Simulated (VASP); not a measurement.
# ReAsPt5 (P4/mmm) in VASP: single point with r2SCAN

Aim: the single point of ReAsPt5 with r2SCAN.

All numbers are computed with VASP 6.6.1; they aren't measurements. Logs are shortened: lines on timing, memory, paths and dates and some standing lists are left out, and cuts for length are marked.

## 1. The cell of the first run

Symmetry: P4/mmm, No. 123, tetragonal system. The conventional cell has a = 3.966 Å, b = 3.966 Å, c = 7.156 Å, α = 90.00°, β = 90.00°, γ = 90.00°. Pt (site symmetry 2mm) has 2 As at 2.53 Å and 7 Pt at 2.80 to 3.16 Å and 2 Re at 2.82 Å within 3.3 Å. Pt (site symmetry 4/mmm) has 4 Re at 2.80 Å and 8 Pt at 2.82 Å and 2 As at 3.58 Å within 3.7 Å. As (site symmetry 4/mmm) has 8 Pt at 2.53 Å within 3.3 Å. Re (site symmetry 4/mmm) has 12 Pt at 2.80 to 2.82 Å within 3.7 Å.

## 2. Single point, r2SCAN

POSCAR

```
ReAsPt5
1.0
    3.9663620000      0.0000000000      0.0000000000
    0.0000000000      3.9663620000      0.0000000000
    0.0000000000      0.0000000000      7.1560610000
Pt As Re
5 1 1
Direct
    0.0000000000      0.5000000000      0.2793800000
    0.5000000000      0.0000000000      0.2793800000
    0.0000000000      0.5000000000      0.7206200000
    0.5000000000      0.0000000000      0.7206200000
    0.0000000000      0.0000000000      0.0000000000
    0.0000000000      0.0000000000      0.5000000000
    0.5000000000      0.5000000000      0.0000000000
```

INCAR.step1

```
  PREC = Accurate
  ENCUT = 660
  ISMEAR = 0
  SIGMA = 0.0116
  LREAL = False
  LASPH = True
  NELM = 120
  NBANDS = 40
  GGA = PE
  ALGO = Normal
  EDIFF = 1E-5
  LWAVE = True
  LCHARG = False
  GGA_COMPAT = False
```

INCAR.step2

```
  PREC = Accurate
  ENCUT = 660
  EDIFF = 1E-6
  ISMEAR = 0
  SIGMA = 0.0116
  LREAL = False
  LASPH = True
  NELM = 120
  ALGO = Normal
  ISIF = 2
  LWAVE = False
  LCHARG = False
  METAGGA = R2SCAN
  LMIXTAU = True
  NBANDS = 40
  ISTART = 1
  GGA_COMPAT = False
```

KPOINTS

```
Automatic mesh
0
Gamma
  7 7 4
```

Potentials or basis: VASP PAW PBE potentials, release 64 (Pt, As, Re).

Run with:

```
cat potpaw_PBE.64/Pt/POTCAR potpaw_PBE.64/As/POTCAR potpaw_PBE.64/Re/POTCAR > POTCAR
cp INCAR.step1 INCAR
mpirun -np 1 vasp_std > vasp.out
cp INCAR.step2 INCAR
mpirun -np 1 vasp_std > vasp.out
```

OUTCAR:

```text
PREC = Accurate
   ENCUT = 660
   EDIFF = 1E-6
   ISMEAR = 0
   LREAL = False
   LASPH = True
   NELM = 120
   ISIF = 2
   METAGGA = R2SCAN
   ISTART = 1

 ion  position               nearest neighbor table
   1  0.000  0.500  0.279-   6 2.53   6 2.53   2 2.80   2 2.80   2 2.80   2 2.80   7 2.82   5 2.82
                             7 2.82   5 2.82   3 3.16
   2  0.500  0.000  0.279-   6 2.53   6 2.53   1 2.80   1 2.80   1 2.80   1 2.80   7 2.82   5 2.82
                             5 2.82   7 2.82   4 3.16
   3  0.000  0.500  0.721-   6 2.53   6 2.53   4 2.80   4 2.80   4 2.80   4 2.80   7 2.82   5 2.82
                             7 2.82   5 2.82   1 3.16
   4  0.500  0.000  0.721-   6 2.53   6 2.53   3 2.80   3 2.80   3 2.80   3 2.80   7 2.82   5 2.82
                             5 2.82   7 2.82   2 3.16
   5  0.000  0.000  0.000-   7 2.80   7 2.80   7 2.80   7 2.80   1 2.82   1 2.82   3 2.82   2 2.82
                             2 2.82   4 2.82   3 2.82   4 2.82
   6  0.000  0.000  0.500-   1 2.53   2 2.53   3 2.53   4 2.53   1 2.53   3 2.53   2 2.53   4 2.53

   7  0.500  0.500  0.000-   5 2.80   5 2.80   5 2.80   5 2.80   1 2.82   2 2.82   4 2.82   2 2.82
                             1 2.82   3 2.82   3 2.82   4 2.82

  LATTYP: Found a simple tetragonal cell.
 ALAT       =     3.9663620000
 C/A-ratio  =     1.8041875653

  Lattice vectors:

 A1 = (   3.9663620000,   0.0000000000,   0.0000000000)
 A2 = (   0.0000000000,   3.9663620000,   0.0000000000)
 A3 = (   0.0000000000,   0.0000000000,   7.1560610000)

Analysis of symmetry for initial positions (statically):
=====================================================================
 Subroutine PRICEL returns:
 Original cell was already a primitive cell.

 Routine SETGRP: Setting up the symmetry group for a
 simple tetragonal supercell.

 Subroutine GETGRP returns: Found 16 space group operations
 (whereof 16 operations were pure point group operations)
 out of a pool of 16 trial point group operations.

The static configuration has the point symmetry D_4h.

Analysis of symmetry for dynamics (positions and initial velocities):
=====================================================================
 Subroutine PRICEL returns:
 Original cell was already a primitive cell.

 Routine SETGRP: Setting up the symmetry group for a
 simple tetragonal supercell.

 Subroutine GETGRP returns: Found 16 space group operations
 (whereof 16 operations were pure point group operations)
 out of a pool of 16 trial point group operations.

The dynamic configuration has the point symmetry D_4h.

 Subroutine INISYM returns: Found 16 space group operations
 (whereof 16 operations are pure point group operations),
 and found     1 'primitive' translations

----------------------------------------------------------------------------------------

                                     Primitive cell

  volume of cell :     112.5793

  direct lattice vectors                    reciprocal lattice vectors
     3.966362000  0.000000000  0.000000000     0.252120205  0.000000000  0.000000000
     0.000000000  3.966362000  0.000000000     0.000000000  0.252120205  0.000000000
     0.000000000  0.000000000  7.156061000     0.000000000  0.000000000  0.139741682

  length of vectors
     3.966362000  3.966362000  7.156061000     0.252120205  0.252120205  0.139741682

  position of ions in fractional coordinates (direct lattice)
     0.000000000  0.500000000  0.279380000
     0.500000000  0.000000000  0.279380000
     0.000000000  0.500000000  0.720620000
     0.500000000  0.000000000  0.720620000
     0.000000000  0.000000000  0.000000000
     0.000000000  0.000000000  0.500000000
     0.500000000  0.500000000  0.000000000

  ion indices of the primitive-cell ions
   primitive index   ion index
                 1           1
                 2           2
                 3           3
                 4           4
                 5           5
                 6           6
                 7           7

----------------------------------------------------------------------------------------

 KPOINTS: Automatic mesh

Automatic generation of k-mesh.
 Grid dimensions read from file:
 generate k-points for:    7    7    4

 Generating k-lattice:

  Cartesian coordinates                     Fractional coordinates (reciprocal lattice)
     0.036017172  0.000000000  0.000000000     0.142857143  0.000000000  0.000000000
     0.000000000  0.036017172  0.000000000     0.000000000  0.142857143  0.000000000
     0.000000000  0.000000000  0.034935420     0.000000000  0.000000000  0.250000000

  Length of vectors
     0.036017172  0.036017172  0.034935420

  Shift w.r.t. Gamma in fractional coordinates (k-lattice)
     0.000000000  0.000000000  0.000000000

 Subroutine IBZKPT returns following result:
 ===========================================

 Found     30 irreducible k-points:

 Following reciprocal coordinates:
            Coordinates               Weight
  0.000000  0.000000  0.000000      1.000000
  0.142857  0.000000  0.000000      4.000000
  0.285714  0.000000  0.000000      4.000000
  0.428571  0.000000  0.000000      4.000000
  0.142857  0.142857  0.000000      4.000000
  0.285714  0.142857  0.000000      8.000000
[... 16 lines left out ...]
  0.285714  0.000000  0.500000      4.000000
  0.428571  0.000000  0.500000      4.000000
 [... further k-points ...]
   k-points           NKPTS =     30   k-points in BZ     NKDIM =     30   number of bands    NBANDS=     40
   number of dos      NEDOS =    301   number of ions     NIONS =      7
   total plane-waves  NPLWV =  77760
   dimension x,y,z NGX =    36 NGY =   36 NGZ =   60
   dimension x,y,z NGXF=    72 NGYF=   72 NGZF=  120
   ions per type =               5   1   1
   NGX,Y,Z   is equivalent  to a cutoff of  15.09, 15.09, 13.94 a.u.
   NGXF,Y,Z  is equivalent  to a cutoff of  30.18, 30.18, 27.88 a.u.
 SYSTEM =  unknown system
   PREC   = accura    normal or accurate (medium, high low for compatibility)
   ISTART =      1    job   : 0-new  1-cont  2-samecut
   ICHARG =      0    charge: 1-file 2-atom 10-const
   ISPIN  =      1    spin polarized calculation?
   LNONCOLLINEAR =      F non collinear calculations
   LSORBIT =      F    spin-orbit coupling
   LASPH  =      T    aspherical Exc in radial PAW
   ENCUT  =  660.0 eV  48.51 Ry    6.96 a.u.   8.31  8.31 14.99*2*pi/ulx,y,z
   NELM   =    120;   NELMIN=  2; NELMDL=  0     # of ELM steps
   EDIFF  = 0.1E-05   stopping-criterion for ELM
   LREAL  =      F    real-space projection
   EDIFFG = 0.1E-04   stopping-criterion for IOM
   NSW    =      0    number of steps for IOM
   IBRION =     -1    ionic relax: 0-MD 1-quasi-New 2-CG
   NFREE  =      0    steps in history (QN), initial steepest desc. (CG)
   ISIF   =      2    stress and relaxation
   ISYM   =      2    0-nonsym 1-usesym 2-fastsym
   POTIM  = 0.5000    time-step for ionic-motion
   TEBEG  =    0.0;   TEEND  =   0.0 temperature during run
   PSTRESS=    0.0 pullay stress
   NELECT =      62.0000    total number of electrons
   NUPDOWN=      -1.0000    fix difference up-down
   EMIN   =  10.00;   EMAX   =-10.00  energy-range for DOS
   EFERMI =   0.00;   METHOD = LEGACY
   ISMEAR =     0;   SIGMA  =   0.01  broadening in eV -4-tet -1-fermi 0-gaus
   EFERMI_NEDOS =   21; number of points for ismear=-14 and -15
   IALGO  =     38    algorithm
   IMIX   =      4    mixing-type and parameters
     AMIX     =   0.40;   BMIX     =  1.00
     AMIX_MAG =   1.60;   BMIX_MAG =  1.00
  volume/ion in A,a.u.               =      16.08       108.53
  Fermi-wavevector in a.u.,A,eV,Ry     =   1.341897  2.535817 24.499838  1.800687
  Thomas-Fermi vector in A             =   2.470094
   LORBIT       =      0    0 simple, 1 ext, 2 COOP (PROOUT), +10 PAW based schemes
   METAGGA = R2SCAN    functional components
   LHFCALC =     F    Hartree Fock is set to
   AEXX    =    0.0000 exact exchange contribution
   IVDW    =     0    specifies the selected vdW correction
   LEPSILON=     F    determine dielectric tensor
   LRPA    =     F    only Hartree local field effects (RPA)
 non-spin polarized calculation
 Gauss-broadening in eV      SIGMA  =   0.01
  energy-cutoff  :      660.00
  volume of cell :      112.58
 maximum number of plane-waves:      4382
 NGX is ok and might be reduce to    36

 number of electron      61.9999995 magnetization

 Free energy of the ion-electron system (eV)
  ---------------------------------------------------
  ext. energy  EPLUGINS =         0.00000000
  ---------------------------------------------------
  free energy    TOTEN  =      -324.48821900 eV

  energy without entropy =     -324.48777986  energy(sigma->0) =     -324.48799943

 E-fermi :   9.8736     XC(G=0): -13.8192

 val. band max:        9.8731928156   @ k =   0.2857   0.0000   0.5000
 cond. band min:       9.8763007270   @ k =   0.1429   0.1429   0.0000
 fundamental gap:      0.0031079114
 Fermi energy:         9.8736064265

 k-point     1 :       0.0000    0.0000    0.0000
  band No.  band energies     occupation
      1      -4.6421      2.00000
      2       0.5069      2.00000
      3       0.9166      2.00000
      4       2.9181      2.00000
      5       2.9554      2.00000
      6       3.0640      2.00000
[... 32 lines left out ...]
     39      16.3305      0.00000
     40      16.3312      0.00000

 k-point     2 :       0.1429    0.0000    0.0000
  band No.  band energies     occupation
      1      -4.5264      2.00000
      2       0.7342      2.00000
      3       1.0256      2.00000
      4       2.7678      2.00000
      5       3.0571      2.00000
      6       3.1228      2.00000
[... 935 lines left out ...]
     39      15.4139      0.00000
     40      15.9195      0.00000

 k-point    24 :       0.4286    0.0000    0.5000
  band No.  band energies     occupation
      1      -3.9870      2.00000
      2       1.4471      2.00000
      3       2.0549      2.00000
      4       2.8850      2.00000
      5       3.1737      2.00000
      6       3.5618      2.00000
[... 32 lines left out ...]
     39      14.5651      0.00000
     40      15.8321      0.00000

 [... further k-points ...]

------------------------ aborting loop because EDIFF is reached ----------------------------------------

  FORCE on cell =-STRESS in cart. coord.  units (eV):
  Direction    XX          YY          ZZ          XY          YZ          ZX
  --------------------------------------------------------------------------------------
  -------------------------------------------------------------------------------------
  Total       -3.0011426     -3.0011426     -0.1086574      0.0000000      0.0000000     -0.0000000
  in kB      -42.7108758    -42.7108758     -1.5463613      0.0000000      0.0000000     -0.0000000
  external PRESSURE =     -28.9893710 kB  Pullay stress =       0.0000000 kB

 VOLUME and BASIS-vectors are now :
 -----------------------------------------------------------------------------
  energy-cutoff  :      660.00
  volume of cell :      112.58
      direct lattice vectors                 reciprocal lattice vectors
     3.966362000  0.000000000  0.000000000     0.252120205  0.000000000  0.000000000
     0.000000000  3.966362000  0.000000000     0.000000000  0.252120205  0.000000000
     0.000000000  0.000000000  7.156061000     0.000000000  0.000000000  0.139741682

 POSITION                                       TOTAL-FORCE (eV/Angst)
 -----------------------------------------------------------------------------------
      0.00000      1.98318      1.99926         0.000000      0.000000     -0.679144
      1.98318      0.00000      1.99926         0.000000     -0.000000     -0.679144
      0.00000      1.98318      5.15680        -0.000000      0.000000      0.679144
      1.98318      0.00000      5.15680         0.000000      0.000000      0.679144
      0.00000      0.00000      0.00000         0.000000      0.000000      0.000000
      0.00000      0.00000      3.57803         0.000000      0.000000      0.000000
      1.98318      1.98318      0.00000         0.000000      0.000000      0.000000
 -----------------------------------------------------------------------------------
    total drift:                                0.000000      0.000000     -0.000000

  FREE ENERGIE OF THE ION-ELECTRON SYSTEM (eV)
  ---------------------------------------------------
  free  energy   TOTEN  =      -324.4882189968 eV

  energy  without entropy=     -324.4877798579  energy(sigma->0) =     -324.48799943
```

It took 27 min on 1 thread of Intel Xeon 8259CL, shared host; peak memory 0.41 GiB.

What came out:

* Free energy: -324.4882 eV
* Pressure: -2.9 GPa
* Largest force: 0.679 eV/Å
* Band gap on the k mesh: zero (bands 31 and 32 overlap by 0.92 eV)

Forces in eV/Å, atoms in the order of the input:
```
Pt   0.000  0.000 -0.679
Pt   0.000  0.000 -0.679
Pt   0.000  0.000  0.679
Pt   0.000  0.000  0.679
Pt   0.000  0.000  0.000
As   0.000  0.000  0.000
Re   0.000  0.000  0.000
```

Caveat: the PAW data sets were made with another functional, which shifts forces and pressure a little; spin-orbit coupling is left out, which moves the levels of the heavy elements.
